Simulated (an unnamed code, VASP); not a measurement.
**Two plane-wave programs on Si5PdW**

```
Si Pd W
1.0
     4.32218    0.00000    0.00000
     0.00000    4.32218    0.00000
     0.00000    0.00000    5.91894
Si Pd W
5 1 1
Direct
  0.00000 0.50000 0.72439
  0.50000 0.00000 0.72439
  0.00000 0.50000 0.27561
  0.50000 0.00000 0.27561
  0.50000 0.50000 0.00000
  0.00000 0.00000 0.00000
  0.00000 0.00000 0.50000
```

Alike in both runs: task relaxation of cell and atoms; functional PBE; k mesh 8 × 8 × 6; occupations gaussian, width 0.1 eV; no spin polarisation.

|  | VASP | unnamed code |
| --- | --- | --- |
| version | VASP 6.6.1 | unnamed code |
| potentials or method | VASP PAW PBE potentials, release 64 (Si, Pd, W_sv) | scalar-relativistic, plane waves, PAW |
| plane-wave cutoff (eV) | 600 | 420 |
| valence electrons in the cell | 44 | 52 |

The unnamed code gave:

| Property | Result |
| --- | --- |
| gap on the k mesh at the Fermi level, each at its own relaxed structure (eV) | none |
| relaxed volume (Å³/atom) | 15.77 |
| relaxed length of the cell vector where the two differ most in proportion (Å) | 5.686 |

Task: Estimate VASP's values.

Result: gap on the k mesh at the Fermi level, each at its own relaxed structure (eV): none; relaxed volume (Å³/atom): 15.78; relaxed length of the cell vector where the two differ most in proportion (Å): 5.687.

A gap of «none» marks a metal or a gap that the smearing closes. VASP's potentials hold 44 valence electrons a cell and the unnamed code's 52, so a difference there can come from the potentials and not from the codes.

Neither program's run includes spin-orbit coupling.

Cost of the runs:

- unnamed code: 107 s of wall time on 1 thread of an Intel Xeon at 2.7 GHz, started by `dft run input.yaml --threads 1 --pin off --max-ram 2560MiB --backend cpu --events-out ev --progress --plain --runs-dir out`.

Each time is that of a single run on a shared host, so it is rough. The unnamed code's time covers its whole relaxation, of 7 steps. The unnamed code was a development build. These times show the scale of the cost.
